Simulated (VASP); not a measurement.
Crystal: Cr.

```xyz
1
Lattice="-1.4239 1.4239 1.4239 1.4239 -1.4239 1.4239 1.4239 1.4239 -1.4239" Properties=species:S:1:pos:R:3 pbc="T T T"
Cr    0.0000    0.0000    0.0000
```

```yaml
Program: VASP 6.6.1
Task: relaxation of cell and atoms
Functional: PBE
Dispersion: D3(BJ)
Potentials_or_basis: VASP PAW PBE potentials, release 64 (Cr_pv)
Cutoff: 500 eV
k_mesh: 20 × 20 × 20
Occupations: gaussian, width 0.1 eV
Spin: no spin polarisation
```

At the start: pressure -7.8 GPa; volume 11.55 Å³/atom.

Question: Where does the relaxation end?

Answer: Over 4 steps the energy falls by 8.5 meV/atom and the volume is 11.21 Å³/atom (-2.9 %); space group Im-3m (No. 229, to 0.05 Å).

The path:
```
step  energy change (eV)  largest force (eV/Å)  pressure (GPa)  volume (Å³)
   1              0.0000                0.0000           -7.82        11.55
   2              0.0200                0.0000           16.53        10.63
   3             -0.0085                0.0000           -0.16        11.21
   4             -0.0085                0.0000            0.04        11.21
```

Final structure:
```
Cr
1.0
    -1.40980    1.40980    1.40980
     1.40980   -1.40980    1.40980
     1.40980    1.40980   -1.40980
Cr
1
Cartesian
  0.0000 0.0000 0.0000
```

Caveat: the run has no spin polarisation; pairwise dispersion overbinds metals, which lowers pressure and volume.

Run time: the PBE+D3(BJ) cell relaxation behind this needed 43 s (wall time) on one MPI rank of Intel Xeon 6975P-C. Launch command: `mpirun -np 1 vasp_std > vasp.out`. The host was shared with other jobs.
